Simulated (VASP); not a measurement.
# Ir (P6_3/mmc) in VASP: further runs

Ir is run at these levels: LDA; tasks: relaxation of cell and atoms, single point.

Everything below comes from runs of VASP 6.6.1. Logs are shortened: lines on timing, memory, paths and dates and some standing lists are left out, and cuts for length are marked.

## 1. The cell of the first run

It takes space group P6_3/mmc (No. 194, hexagonal). Conventional cell: a = 2.751 Å, b = 2.751 Å, c = 4.462 Å, α = 90.00°, β = 90.00°, γ = 120.00°. Ir (site symmetry -6m2) has 12 Ir at 2.74 to 2.75 Å within 3.6 Å.

This isn't the form of Ir at room conditions, which is fcc.

## 2. Relaxation of cell and atoms, LDA

File INCAR:

```
SYSTEM = Ir
ALGO = Normal ; EDIFF = 1E-7
EDIFFG = -0.02 ; ENCUT = 500
GGA_COMPAT = .FALSE. ; IBRION = 2
ISIF = 3 ; ISMEAR = -1
LASPH = .TRUE. ; LCHARG = .FALSE.
LREAL = .FALSE. ; LWAVE = .FALSE.
NELM = 120 ; NELMIN = 4
NSW = 80 ; PREC = Accurate
SIGMA = 0.05
```

File KPOINTS:

```
k-points
0
G
  9 9 5
  0 0 0
```

File POSCAR:

```
Ir
1.0
    2.7513800000      0.0000000000      0.0000000000
   -1.3756900000      2.3827600000      0.0000000000
    0.0000000000      0.0000000000      4.4622900000
Ir
2
Direct
    0.6666666667      0.3333333333      0.7500000000
    0.3333333333      0.6666666667      0.2500000000
```

Potentials or basis: VASP PAW LDA potentials, release 64 (Ir).

On the command line:

```
cat potpaw_LDA.64/Ir/POTCAR > POTCAR
mpirun -np 1 vasp_std > vasp.out
```

OUTCAR:

```text
SYSTEM = Ir
   EDIFF = 1E-7
   EDIFFG = -0.02
   ENCUT = 500
   IBRION = 2
   ISIF = 3
   ISMEAR = -1
   LASPH = .TRUE.
   LREAL = .FALSE.
   NELM = 120
   NELMIN = 4
   NSW = 80
   PREC = Accurate

 ion  position               nearest neighbor table
   1  0.667  0.333  0.750-   2 2.74   2 2.74   2 2.74   2 2.74   2 2.74   2 2.74
   2  0.333  0.667  0.250-   1 2.74   1 2.74   1 2.74   1 2.74   1 2.74   1 2.74

  LATTYP: Found a hexagonal cell.
 ALAT       =     2.7513800000
 C/A-ratio  =     1.6218370418

  Lattice vectors:

 A1 = (   2.7513800000,   0.0000000000,   0.0000000000)
 A2 = (  -1.3756900000,   2.3827600000,   0.0000000000)
 A3 = (   0.0000000000,   0.0000000000,   4.4622900000)

Analysis of symmetry for initial positions (statically):
=====================================================================
 Subroutine PRICEL returns:
 Original cell was already a primitive cell.

 Routine SETGRP: Setting up the symmetry group for a
 hexagonal supercell.

 Subroutine GETGRP returns: Found 24 space group operations
 (whereof 12 operations were pure point group operations)
 out of a pool of 24 trial point group operations.

The static configuration has the point symmetry D_3d.
 The point group associated with its full space group is D_6h.

Analysis of symmetry for dynamics (positions and initial velocities):
=====================================================================
 Subroutine PRICEL returns:
 Original cell was already a primitive cell.

 Routine SETGRP: Setting up the symmetry group for a
 hexagonal supercell.

 Subroutine GETGRP returns: Found 24 space group operations
 (whereof 12 operations were pure point group operations)
 out of a pool of 24 trial point group operations.

The dynamic configuration has the point symmetry D_3d.
 The point group associated with its full space group is D_6h.

 Subroutine INISYM returns: Found 24 space group operations
 (whereof 12 operations are pure point group operations),
 and found     1 'primitive' translations

----------------------------------------------------------------------------------------

                                     Primitive cell

  volume of cell :      29.2542

  direct lattice vectors                    reciprocal lattice vectors
     2.751380000  0.000000000  0.000000000     0.363453976  0.209840689  0.000000000
    -1.375690000  2.382760000  0.000000000     0.000000000  0.419681378  0.000000000
     0.000000000  0.000000000  4.462290000     0.000000000  0.000000000  0.224100182

  length of vectors
     2.751380000  2.751375691  4.462290000     0.419680721  0.419681378  0.224100182

  position of ions in fractional coordinates (direct lattice)
     0.666666667  0.333333333  0.750000000
     0.333333333  0.666666667  0.250000000

  ion indices of the primitive-cell ions
   primitive index   ion index
                 1           1
                 2           2

----------------------------------------------------------------------------------------

 KPOINTS: k-points

Automatic generation of k-mesh.
 Grid dimensions read from file:
 generate k-points for:    9    9    5

 Generating k-lattice:

  Cartesian coordinates                     Fractional coordinates (reciprocal lattice)
     0.040383775  0.023315632  0.000000000     0.111111111  0.000000000  0.000000000
     0.000000000  0.046631264  0.000000000     0.000000000  0.111111111  0.000000000
     0.000000000  0.000000000  0.044820036     0.000000000  0.000000000  0.200000000

  Length of vectors
     0.046631191  0.046631264  0.044820036

  Shift w.r.t. Gamma in fractional coordinates (k-lattice)
     0.000000000  0.000000000  0.000000000

 Subroutine IBZKPT returns following result:
 ===========================================

 Found     36 irreducible k-points:

 Following reciprocal coordinates:
            Coordinates               Weight
  0.000000  0.000000  0.000000      1.000000
  0.111111  0.000000  0.000000      6.000000
  0.222222  0.000000  0.000000      6.000000
  0.333333  0.000000  0.000000      6.000000
  0.444444  0.000000  0.000000      6.000000
  0.111111  0.111111  0.000000      6.000000
[... 16 lines left out ...]
  0.333333  0.222222  0.200000     24.000000
  0.333333  0.333333  0.200000      4.000000
 [... further k-points ...]
   k-points           NKPTS =     36   k-points in BZ     NKDIM =     36   number of bands    NBANDS=     13
   number of dos      NEDOS =    301   number of ions     NIONS =      2
   total plane-waves  NPLWV =  14400
   dimension x,y,z NGX =    20 NGY =   20 NGZ =   36
   dimension x,y,z NGXF=    40 NGYF=   40 NGZF=   72
   ions per type =               2
   NGX,Y,Z   is equivalent  to a cutoff of  12.08, 12.08, 13.41 a.u.
   NGXF,Y,Z  is equivalent  to a cutoff of  24.17, 24.17, 26.82 a.u.
 SYSTEM =  Ir
   PREC   = accura    normal or accurate (medium, high low for compatibility)
   ISTART =      0    job   : 0-new  1-cont  2-samecut
   ICHARG =      2    charge: 1-file 2-atom 10-const
   ISPIN  =      1    spin polarized calculation?
   LNONCOLLINEAR =      F non collinear calculations
   LSORBIT =      F    spin-orbit coupling
   LASPH  =      T    aspherical Exc in radial PAW
   ENCUT  =  500.0 eV  36.75 Ry    6.06 a.u.   5.02  5.02  8.14*2*pi/ulx,y,z
   NELM   =    120;   NELMIN=  4; NELMDL= -5     # of ELM steps
   EDIFF  = 0.1E-06   stopping-criterion for ELM
   LREAL  =      F    real-space projection
   EDIFFG = -.2E-01   stopping-criterion for IOM
   NSW    =     80    number of steps for IOM
   IBRION =      2    ionic relax: 0-MD 1-quasi-New 2-CG
   NFREE  =      1    steps in history (QN), initial steepest desc. (CG)
   ISIF   =      3    stress and relaxation
   ISYM   =      2    0-nonsym 1-usesym 2-fastsym
   POTIM  = 0.5000    time-step for ionic-motion
   TEBEG  =    0.0;   TEEND  =   0.0 temperature during run
   PSTRESS=    0.0 pullay stress
   NELECT =      18.0000    total number of electrons
   NUPDOWN=      -1.0000    fix difference up-down
   EMIN   =  10.00;   EMAX   =-10.00  energy-range for DOS
   EFERMI =   0.00;   METHOD = LEGACY
   ISMEAR =    -1;   SIGMA  =   0.05  broadening in eV -4-tet -1-fermi 0-gaus
   EFERMI_NEDOS =   21; number of points for ismear=-14 and -15
   IALGO  =     38    algorithm
   IMIX   =      4    mixing-type and parameters
     AMIX     =   0.40;   BMIX     =  1.00
     AMIX_MAG =   1.60;   BMIX_MAG =  1.00
  volume/ion in A,a.u.               =      14.63        98.71
  Fermi-wavevector in a.u.,A,eV,Ry     =   1.392417  2.631287 26.379332  1.938826
  Thomas-Fermi vector in A             =   2.516162
   LORBIT       =      0    0 simple, 1 ext, 2 COOP (PROOUT), +10 PAW based schemes
   GGA     = CA    functional components
   LHFCALC =     F    Hartree Fock is set to
   AEXX    =    0.0000 exact exchange contribution
   IVDW    =     0    specifies the selected vdW correction
   LEPSILON=     F    determine dielectric tensor
   LRPA    =     F    only Hartree local field effects (RPA)
 conjugate gradient relaxation of ions
 non-spin polarized calculation
  energy-cutoff  :      500.00
  volume of cell :       29.25
 maximum number of plane-waves:       762
 NGX is ok and might be reduce to    20

--------------------------------------- Ionic step        1  -------------------------------------------

 number of electron      17.9999998 magnetization

 Free energy of the ion-electron system (eV)
  ---------------------------------------------------
  ext. energy  EPLUGINS =         0.00000000
  ---------------------------------------------------
  free energy    TOTEN  =       -20.43224078 eV

  energy without entropy =      -20.41172109  energy(sigma->0) =      -20.42198093

 E-fermi :   9.7769     XC(G=0): -13.9479

 val. band max:        9.7399403300   @ k =   0.4444   0.1111   0.2000
 cond. band min:       9.7800551360   @ k =   0.3333   0.3333   0.0000
 fundamental gap:      0.0401148060
 Fermi energy:         9.7769110201

 k-point     1 :       0.0000    0.0000    0.0000
  band No.  band energies     occupation
      1      -1.0199      2.00000
      2       1.9889      2.00000
      3       6.0448      2.00000
      4       6.1746      2.00000
      5       6.1746      2.00000
      6       6.8006      2.00000
      7       6.8006      2.00000
      8       7.5503      2.00000
      9       7.5503      2.00000
     10       9.1471      1.99999
     11      10.0902      0.00380
     12      10.0902      0.00380
     13      16.6026      0.00000

 k-point     2 :       0.1111    0.0000    0.0000
  band No.  band energies     occupation
      1      -0.5596      2.00000
      2       2.3885      2.00000
      3       5.5338      2.00000
      4       6.4952      2.00000
      5       6.5613      2.00000
      6       6.6968      2.00000
      7       6.8913      2.00000
      8       7.1614      2.00000
      9       7.2808      2.00000
     10       7.8003      2.00000
     11      10.2414      0.00018
     12      12.2327      0.00000
     13      16.5336      0.00000
[... 473 lines left out ...]
 VOLUME and BASIS-vectors are now :
 -----------------------------------------------------------------------------
  energy-cutoff  :      500.00
  volume of cell :       28.00
      direct lattice vectors                 reciprocal lattice vectors
     2.711725700 -0.000000000  0.000000000     0.368768862  0.212909233  0.000000000
    -1.355862850  2.348418584 -0.000000000     0.000000000  0.425818466  0.000000000
     0.000000000 -0.000000000  4.396844884     0.000000000  0.000000000  0.227435815

 POSITION                                       TOTAL-FORCE (eV/Angst)
 -----------------------------------------------------------------------------------
      1.35586      0.78281      3.29763        -0.000000     -0.000000      0.000000
     -0.00000      1.56561      1.09921         0.000000      0.000000     -0.000000
 -----------------------------------------------------------------------------------
    total drift:                               -0.000000      0.000000     -0.000000

  FREE ENERGIE OF THE ION-ELECTRON SYSTEM (eV)
  ---------------------------------------------------
  free  energy   TOTEN  =       -20.4991392088 eV

  energy  without entropy=      -20.4800104145  energy(sigma->0) =      -20.48957481

--------------------------------------- Ionic step        5  -------------------------------------------

 number of electron      17.9999998 magnetization

 Free energy of the ion-electron system (eV)
  ---------------------------------------------------
  ext. energy  EPLUGINS =         0.00000000
  ---------------------------------------------------
  free energy    TOTEN  =       -20.49916630 eV

  energy without entropy =      -20.48006428  energy(sigma->0) =      -20.48961529

 E-fermi :  10.5665     XC(G=0): -14.2052

 val. band max:       10.5257124458   @ k =   0.4444   0.1111   0.2000
 cond. band min:      10.5716964616   @ k =   0.3333   0.3333   0.0000
 fundamental gap:      0.0459840159
 Fermi energy:        10.5665306664

 k-point     1 :       0.0000    0.0000    0.0000
  band No.  band energies     occupation
      1      -0.7164      2.00000
      2       2.2995      2.00000
      3       6.5666      2.00000
      4       6.6956      2.00000
      5       6.6956      2.00000
      6       7.3723      2.00000
      7       7.3723      2.00000
      8       8.1744      2.00000
      9       8.1744      2.00000
     10       9.8184      2.00000
     11      10.9003      0.00252
     12      10.9003      0.00252
     13      17.8182      0.00000

 k-point     2 :       0.1111    0.0000    0.0000
  band No.  band energies     occupation
      1      -0.2341      2.00000
      2       2.7194      2.00000
      3       6.0103      2.00000
      4       7.0444      2.00000
      5       7.1080      2.00000
      6       7.2600      2.00000
      7       7.4619      2.00000
      8       7.7580      2.00000
      9       7.8827      2.00000
     10       8.4353      2.00000
     11      11.0680      0.00009
     12      13.1227      0.00000
     13      17.7438      0.00000
[... 365 lines left out ...]
 VOLUME and BASIS-vectors are now :
 -----------------------------------------------------------------------------
  energy-cutoff  :      500.00
  volume of cell :       27.98
      direct lattice vectors                 reciprocal lattice vectors
     2.710916768 -0.000000000  0.000000000     0.368878902  0.212972765  0.000000000
    -1.355458384  2.347718032 -0.000000000     0.000000000  0.425945529  0.000000000
     0.000000000 -0.000000000  4.395509829     0.000000000  0.000000000  0.227504895

 POSITION                                       TOTAL-FORCE (eV/Angst)
 -----------------------------------------------------------------------------------
      1.35546      0.78257      3.29663        -0.000000     -0.000000      0.000000
     -0.00000      1.56515      1.09888         0.000000      0.000000     -0.000000
 -----------------------------------------------------------------------------------
    total drift:                               -0.000000      0.000000     -0.000000

  FREE ENERGIE OF THE ION-ELECTRON SYSTEM (eV)
  ---------------------------------------------------
  free  energy   TOTEN  =       -20.4991662953 eV

  energy  without entropy=      -20.4800642805  energy(sigma->0) =      -20.48961529

 reached required accuracy - stopping structural energy minimisation
```

Wall time 42 s (1 thread of Intel Xeon 8481C, shared host); peak memory 0.15 GiB.

Results:

```
Free energy                           : -20.4992 eV
Relaxed volume                        : 13.99 Å³/atom
Relaxed cell                          : a = 2.711 Å, b = 2.711 Å, c = 4.396 Å, α = 90.00°, β = 90.00°, γ = 120.00°
Space group after relaxing (to 0.1 Å) : P6_3/mmc (No. 194)
Pressure after relaxing               : 0.0 GPa
Band gap on the k mesh                : zero (bands 9 and 10 overlap by 3.15 eV)
```

Final structure:
```
Ir
1.0
     2.71092    0.00000    0.00000
    -1.35546    2.34772    0.00000
     0.00000    0.00000    4.39551
Ir
2
Cartesian
  1.3555 0.7826 3.2966
  0.0000 1.5651 1.0989
```

Caveat: spin-orbit coupling is left out, which moves the levels of the heavy elements.

## 3. Single point, LDA

This run uses another cell than the first one, of 13.90 Å³/atom.

File INCAR:

```
SYSTEM = Ir
ALGO     = Normal         ! electronic algorithm
EDIFF    = 1E-6           ! SCF threshold, eV
ENCUT    = 500            ! plane-wave cutoff, eV
GGA      = CA             ! functional
GGA_COMPAT= .False.      
ISIF     = 2              ! what is computed and relaxed
ISMEAR   = -1             ! smearing method
LASPH    = .True.         ! aspherical terms in the spheres
LCHARG   = .True.         ! write CHGCAR
LELF     = .True.         ! ELF
LREAL    = .False.        ! projectors in reciprocal space
LVHAR    = .True.       
LWAVE    = .False.        ! write WAVECAR
NBANDS   = 16             ! bands
NELM     = 120            ! most SCF steps
PREC     = Accurate       ! precision mode
SIGMA    = 0.05           ! smearing width, eV
```

File KPOINTS:

```
k-points
0
Gamma
  9 9 5
  0 0 0
```

File POSCAR:

```
Ir
1.0
    2.7046928762      0.0000000000      0.0000000000
   -1.3523464381      2.3423327402      0.0000000000
    0.0000000000      0.0000000000      4.3881040194
Ir
2
Direct
    0.6666666667      0.3333333333      0.7500000000
    0.3333333333      0.6666666667      0.2500000000
```

Potentials or basis: VASP PAW LDA potentials, release 64 (Ir).

On the command line:

```
cat potpaw_LDA.64/Ir/POTCAR > POTCAR
mpirun -np 1 vasp_std > vasp.out
```

OUTCAR:

```text
SYSTEM = Ir
   EDIFF = 1E-6
   ENCUT = 500
   GGA = CA
   ISIF = 2
   ISMEAR = -1
   LASPH = .True.
   LREAL = .False.
   NELM = 120
   PREC = Accurate

 ion  position               nearest neighbor table
   1  0.667  0.333  0.750-   2 2.69   2 2.69   2 2.69   2 2.69   2 2.69   2 2.69
   2  0.333  0.667  0.250-   1 2.69   1 2.69   1 2.69   1 2.69   1 2.69   1 2.69

  LATTYP: Found a hexagonal cell.
 ALAT       =     2.7046928762
 C/A-ratio  =     1.6224038071

  Lattice vectors:

 A1 = (   2.7046928762,   0.0000000000,   0.0000000000)
[... 627 lines left out ...]
      3       4.5339      2.00000
      4       5.4952      2.00000
      5       6.3990      2.00000
      6       6.3990      2.00000
[... 8 lines left out ...]
     15      22.2526      0.00000
     16      23.0871      0.00000

 [... further k-points ...]
[... 5 lines left out ...]
  --------------------------------------------------------------------------------------
  -------------------------------------------------------------------------------------
  Total        0.4420603      0.4420603      0.4383758      0.0000000     -0.0000000      0.0000000
  in kB       25.4770214     25.4770214     25.2646752      0.0000000     -0.0000000      0.0000000
  external PRESSURE =      25.4062394 kB  Pullay stress =       0.0000000 kB

 VOLUME and BASIS-vectors are now :
 -----------------------------------------------------------------------------
  energy-cutoff  :      500.00
  volume of cell :       27.80
      direct lattice vectors                 reciprocal lattice vectors
     2.704692876  0.000000000  0.000000000     0.369727746  0.213462414  0.000000000
    -1.352346438  2.342332740  0.000000000     0.000000000  0.426924827  0.000000000
     0.000000000  0.000000000  4.388104019     0.000000000  0.000000000  0.227888855

 POSITION                                       TOTAL-FORCE (eV/Angst)
 -----------------------------------------------------------------------------------
      1.35235      0.78078      3.29108        -0.000000      0.000000      0.000000
     -0.00000      1.56156      1.09703         0.000000     -0.000000      0.000000
 -----------------------------------------------------------------------------------
    total drift:                               -0.000000      0.000000     -0.000000

  FREE ENERGIE OF THE ION-ELECTRON SYSTEM (eV)
  ---------------------------------------------------
  free  energy   TOTEN  =       -20.4967918160 eV

  energy  without entropy=      -20.4778324328  energy(sigma->0) =      -20.48731212
```

stdout:

```text
POSCAR found type information on POSCAR Ir
 POSCAR found :  1 types and       2 ions
 scaLAPACK will be used
 LDA part: xc-table for (Slater(with rela. corr.)+CA(PZ))
 , standard interpolation
 POSCAR, INCAR and KPOINTS ok, starting setup
 FFT: planning ... GRIDC
 FFT: planning ... GRID_SOFT
 FFT: planning ... GRID
 WAVECAR not read
 entering main loop
```

Wall time 16 s (1 thread of AMD EPYC (Zen 3), shared host); peak memory 0.1 GiB.

Results:

| Item | Value |
| --- | --- |
| Free energy | -20.4968 eV |
| Pressure | 2.5 GPa |
| Band gap on the k mesh | zero (bands 9 and 10 overlap by 3.19 eV) |

Levels at points of the mesh, in eV from the Fermi level:
```csv
k point,band 7,band 8,band 9,band 10,band 11,band 12
"(0.00, 0.00, 0.00)",-3.23,-2.41,-2.41,-0.77,0.34,0.34
```

Caveat: spin-orbit coupling is left out, which moves the levels of the heavy elements.

The gap in the log of VASP goes by the Fermi energy; the results here count the filled bands.